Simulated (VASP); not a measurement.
# GaN (l.b) in VASP: single point with LDA

Aim: the single point of GaN (l.b) with LDA.

Everything below comes from runs of VASP 6.6.1. Logs are shortened: lines on timing, memory, paths and dates and some standing lists are left out, and cuts for length are marked.

## Step 1: The cell of the first run

The cell holds a slab with vacuum, 2 atoms: a = 3.214 Å, b = 3.214 Å, c = 21.120 Å, α = 90.00°, β = 90.00°, γ = 120.00°.

## Step 2: Single point, LDA

INCAR reads:

```
SYSTEM = GaN
PREC = Accurate ; ENCUT = 520
EDIFF = 1E-6 ; ISMEAR = 0
SIGMA = 0.04 ; LREAL = .FALSE.
LASPH = .TRUE. ; NELM = 120
ALGO = Normal ; ISIF = 2
LWAVE = .FALSE. ; LCHARG = .FALSE.
LDIPOL = .TRUE. ; IDIPOL = 3
DIPOL = 0.5 0.5 0.641 ; GGA = CA
NBANDS = 16 ; GGA_COMPAT = .FALSE.
NELMDL = -8
```

KPOINTS reads:

```
Automatic mesh
0
G
  12 12 1
  0 0 0
```

POSCAR reads:

```
GaN
1.0
    3.2137010624      0.0000000000      0.0000000000
   -1.6068505312      2.7831467602      0.0000000000
    0.0000000000      0.0000000000     21.1200000000
Ga N
1 1
Direct
    0.3333333333      0.6666666667      0.6403639855
    0.0000000000      0.0000000000      0.6423208023
```

Potentials or basis: VASP PAW LDA potentials, release 64 (Ga_d, N).

On the command line:

```
cat potpaw_LDA.64/Ga_d/POTCAR potpaw_LDA.64/N/POTCAR > POTCAR
mpirun -np 1 vasp_std > vasp.out
```

OUTCAR:

```text
SYSTEM = GaN
   PREC = Accurate
   ENCUT = 520
   EDIFF = 1E-6
   ISMEAR = 0
   LREAL = .FALSE.
   LASPH = .TRUE.
   NELM = 120
   ISIF = 2
   GGA = CA
   NELMDL = -8

 ion  position               nearest neighbor table
   1  0.333  0.667  0.640-   2 1.86   2 1.86   2 1.86
   2  0.000  0.000  0.642-   1 1.86   1 1.86   1 1.86

  LATTYP: Found a hexagonal cell.
 ALAT       =     3.2137010624
 C/A-ratio  =     6.5718620338

  Lattice vectors:

 A1 = (   3.2137010624,   0.0000000000,   0.0000000000)
 A2 = (  -1.6068505312,   2.7831467602,   0.0000000000)
 A3 = (   0.0000000000,   0.0000000000,  21.1200000000)

Analysis of symmetry for initial positions (statically):
=====================================================================
 Subroutine PRICEL returns:
 Original cell was already a primitive cell.

 Routine SETGRP: Setting up the symmetry group for a
 hexagonal supercell.

 Subroutine GETGRP returns: Found  6 space group operations
 (whereof  6 operations were pure point group operations)
 out of a pool of 24 trial point group operations.

The static configuration has the point symmetry C_3v.

Analysis of symmetry for dynamics (positions and initial velocities):
=====================================================================
 Subroutine PRICEL returns:
 Original cell was already a primitive cell.

 Routine SETGRP: Setting up the symmetry group for a
 hexagonal supercell.

 Subroutine GETGRP returns: Found  6 space group operations
 (whereof  6 operations were pure point group operations)
 out of a pool of 24 trial point group operations.

The dynamic configuration has the point symmetry C_3v.

 Subroutine INISYM returns: Found  6 space group operations
 (whereof  6 operations are pure point group operations),
 and found     1 'primitive' translations

----------------------------------------------------------------------------------------

                                     Primitive cell

  volume of cell :     188.9015

  direct lattice vectors                    reciprocal lattice vectors
     3.213701062  0.000000000  0.000000000     0.311167710  0.179652761  0.000000000
    -1.606850531  2.783146760  0.000000000     0.000000000  0.359305522  0.000000000
     0.000000000  0.000000000 21.120000000     0.000000000  0.000000000  0.047348485

  length of vectors
     3.213701062  3.213701062 21.120000000     0.359305522  0.359305522  0.047348485

  position of ions in fractional coordinates (direct lattice)
     0.333333333  0.666666667  0.640363986
     0.000000000  0.000000000  0.642320802

  ion indices of the primitive-cell ions
   primitive index   ion index
                 1           1
                 2           2

----------------------------------------------------------------------------------------

 KPOINTS: Automatic mesh

Automatic generation of k-mesh.
 Grid dimensions read from file:
 generate k-points for:   12   12    1

 Generating k-lattice:

  Cartesian coordinates                     Fractional coordinates (reciprocal lattice)
     0.025930642  0.014971063  0.000000000     0.083333333  0.000000000  0.000000000
     0.000000000  0.029942127  0.000000000     0.000000000  0.083333333  0.000000000
     0.000000000  0.000000000  0.047348485     0.000000000  0.000000000  1.000000000

  Length of vectors
     0.029942127  0.029942127  0.047348485

  Shift w.r.t. Gamma in fractional coordinates (k-lattice)
     0.000000000  0.000000000  0.000000000

 Subroutine IBZKPT returns following result:
 ===========================================

 Found     19 irreducible k-points:

 Following reciprocal coordinates:
            Coordinates               Weight
  0.000000  0.000000  0.000000      1.000000
  0.083333 -0.000000  0.000000      6.000000
  0.166667  0.000000  0.000000      6.000000
  0.250000  0.000000  0.000000      6.000000
  0.333333 -0.000000  0.000000      6.000000
  0.416667 -0.000000  0.000000      6.000000
[... 11 lines left out ...]
  0.333333  0.250000  0.000000     12.000000
  0.333333  0.333333  0.000000      2.000000
   k-points           NKPTS =     19   k-points in BZ     NKDIM =     19   number of bands    NBANDS=     16
   number of dos      NEDOS =    301   number of ions     NIONS =      2
   total plane-waves  NPLWV =  92160
   dimension x,y,z NGX =    24 NGY =   24 NGZ =  160
   dimension x,y,z NGXF=    48 NGYF=   48 NGZF=  320
   ions per type =               1   1
   NGX,Y,Z   is equivalent  to a cutoff of  12.42, 12.42, 12.59 a.u.
   NGXF,Y,Z  is equivalent  to a cutoff of  24.83, 24.83, 25.19 a.u.
 SYSTEM =  GaN
   PREC   = accura    normal or accurate (medium, high low for compatibility)
   ISTART =      0    job   : 0-new  1-cont  2-samecut
   ICHARG =      2    charge: 1-file 2-atom 10-const
   ISPIN  =      1    spin polarized calculation?
   LNONCOLLINEAR =      F non collinear calculations
   LSORBIT =      F    spin-orbit coupling
   LASPH  =      T    aspherical Exc in radial PAW
   ENCUT  =  520.0 eV  38.22 Ry    6.18 a.u.   5.98  5.98 39.27*2*pi/ulx,y,z
   NELM   =    120;   NELMIN=  2; NELMDL= -8     # of ELM steps
   EDIFF  = 0.1E-05   stopping-criterion for ELM
   LREAL  =      F    real-space projection
[... 7 lines left out ...]
   TEBEG  =    0.0;   TEEND  =   0.0 temperature during run
   PSTRESS=    0.0 pullay stress
   NELECT =      18.0000    total number of electrons
   NUPDOWN=      -1.0000    fix difference up-down
   EMIN   =  10.00;   EMAX   =-10.00  energy-range for DOS
   EFERMI =   0.00;   METHOD = LEGACY
   ISMEAR =     0;   SIGMA  =   0.04  broadening in eV -4-tet -1-fermi 0-gaus
   EFERMI_NEDOS =   21; number of points for ismear=-14 and -15
   IALGO  =     38    algorithm
   IMIX   =      4    mixing-type and parameters
     AMIX     =   0.40;   BMIX     =  1.00
     AMIX_MAG =   1.60;   BMIX_MAG =  1.00
  volume/ion in A,a.u.               =      94.45       637.39
  Fermi-wavevector in a.u.,A,eV,Ry     =   0.747746  1.413034  7.607336  0.559123
  Thomas-Fermi vector in A             =   1.843872
   LORBIT       =      0    0 simple, 1 ext, 2 COOP (PROOUT), +10 PAW based schemes
   GGA     = CA    functional components
   LHFCALC =     F    Hartree Fock is set to
   AEXX    =    0.0000 exact exchange contribution
   IVDW    =     0    specifies the selected vdW correction
   LEPSILON=     F    determine dielectric tensor
   LRPA    =     F    only Hartree local field effects (RPA)
 non-spin polarized calculation
 Gauss-broadening in eV      SIGMA  =   0.04
  energy-cutoff  :      520.00
  volume of cell :      188.90
 maximum number of plane-waves:      5136
 NGX is ok and might be reduce to    24
   NGX = 11   NGY = 11   NGZ = 79

 dipolmoment           0.000000      0.000000     -0.000000 electrons x Angstroem

 number of electron      17.9999978 magnetization

 dipolmoment           0.000000      0.000000      0.012115 electrons x Angstroem

 Free energy of the ion-electron system (eV)
  ---------------------------------------------------
  ext. energy  EPLUGINS =         0.00000000
  ---------------------------------------------------
  free energy    TOTEN  =       -12.90814015 eV

  energy without entropy =      -12.90814015  energy(sigma->0) =      -12.90814015

 E-fermi :  -4.2239     XC(G=0):  -2.1638

 val. band max:       -4.3970125321   @ k =   0.3333   0.3333   0.0000
 cond. band min:      -2.2648299704   @ k =   0.0000   0.0000   0.0000
 fundamental gap:      2.1321825617
 Fermi energy:        -4.2239047622

 k-point     1 :       0.0000    0.0000    0.0000
  band No.  band energies     occupation
      1     -19.5919      2.00000
      2     -17.9111      2.00000
      3     -17.9111      2.00000
      4     -17.6586      2.00000
      5     -17.6586      2.00000
      6     -16.8931      2.00000
[... 8 lines left out ...]
     15       2.9329      0.00000
     16       3.2957      0.00000

 k-point     2 :       0.0833   -0.0000    0.0000
  band No.  band energies     occupation
      1     -19.5410      2.00000
      2     -17.9141      2.00000
      3     -17.8920      2.00000
      4     -17.6669      2.00000
      5     -17.6597      2.00000
      6     -16.8531      2.00000
[... 8 lines left out ...]
     15       3.0826      0.00000
     16       3.3639      0.00000

 k-point     3 :       0.1667    0.0000    0.0000
  band No.  band energies     occupation
      1     -19.4074      2.00000
      2     -17.9157      2.00000
      3     -17.8389      2.00000
      4     -17.6894      2.00000
      5     -17.6630      2.00000
      6     -16.7265      2.00000
[... 8 lines left out ...]
     15       3.4964      0.00000
     16       3.5717      0.00000

 k-point     4 :       0.2500    0.0000    0.0000
  band No.  band energies     occupation
      1     -19.2437      2.00000
      2     -17.9014      2.00000
      3     -17.7649      2.00000
      4     -17.7193      2.00000
      5     -17.6671      2.00000
      6     -16.4957      2.00000
[... 8 lines left out ...]
     15       3.9168      0.00000
     16       3.9847      0.00000
[... 229 lines left out ...]
 k-point    17 :       0.2500    0.2500    0.0000
  band No.  band energies     occupation
      1     -18.9791      2.00000
      2     -17.8824      2.00000
      3     -17.7586      2.00000
      4     -17.6970      2.00000
      5     -17.6268      2.00000
      6     -15.6199      2.00000
[... 8 lines left out ...]
     15       5.3450      0.00000
     16       5.5190      0.00000

 k-point    18 :       0.3333    0.2500    0.0000
  band No.  band energies     occupation
      1     -18.9393      2.00000
      2     -17.8725      2.00000
      3     -17.7621      2.00000
      4     -17.7051      2.00000
      5     -17.6161      2.00000
      6     -15.3561      2.00000
[... 8 lines left out ...]
     15       6.3542      0.00000
     16       6.3738      0.00000

 k-point    19 :       0.3333    0.3333    0.0000
  band No.  band energies     occupation
      1     -18.9209      2.00000
      2     -17.8751      2.00000
      3     -17.7595      2.00000
      4     -17.7121      2.00000
      5     -17.6163      2.00000
      6     -15.2487      2.00000
[... 8 lines left out ...]
     15       7.0168      0.00000
     16       7.3636      0.00000

------------------------ aborting loop because EDIFF is reached ----------------------------------------

 vacuum level on the upper side and lower side of the slab       (xc-potential included)        -0.070        -0.311

  FORCE on cell =-STRESS in cart. coord.  units (eV):
  Direction    XX          YY          ZZ          XY          YZ          ZX
  --------------------------------------------------------------------------------------
  -------------------------------------------------------------------------------------
  Total       -1.8935759     -1.8935759     -0.0217392      0.0000000      0.0000000      0.0000000
  in kB      -16.0604537    -16.0604537     -0.1843818      0.0000000      0.0000000      0.0000000
  external PRESSURE =     -10.7684297 kB  Pullay stress =       0.0000000 kB

 VOLUME and BASIS-vectors are now :
 -----------------------------------------------------------------------------
  energy-cutoff  :      520.00
  volume of cell :      188.90
      direct lattice vectors                 reciprocal lattice vectors
     3.213701062  0.000000000  0.000000000     0.311167710  0.179652761  0.000000000
    -1.606850531  2.783146760  0.000000000     0.000000000  0.359305522  0.000000000
     0.000000000  0.000000000 21.120000000     0.000000000  0.000000000  0.047348485

 POSITION                                       TOTAL-FORCE (eV/Angst)
 -----------------------------------------------------------------------------------
     -0.00000      1.85543     13.52449         0.000000     -0.000000      0.182820
      0.00000      0.00000     13.56582         0.000000      0.000000     -0.182820
 -----------------------------------------------------------------------------------
    total drift:                               -0.000004      0.000004     -0.000823

  FREE ENERGIE OF THE ION-ELECTRON SYSTEM (eV)
  ---------------------------------------------------
  free  energy   TOTEN  =       -12.9081401519 eV

  energy  without entropy=      -12.9081401519  energy(sigma->0) =      -12.90814015

 vacuum level on the upper side and lower side of the slab         1.205         0.960
```

Wall time 2.6 min (1 thread of Intel Xeon 8259CL, shared host); peak memory 0.25 GiB.

Results:

| Item | Value |
| --- | --- |
| Free energy | -12.9081 eV |
| Largest force | 0.183 eV/Å |
| Band gap on the k mesh | 2.13 eV, indirect (least direct gap 2.48 eV) |

Forces on the atoms (eV/Å):
```
Ga   0.000  0.000  0.183
N    0.000  0.000 -0.183
```
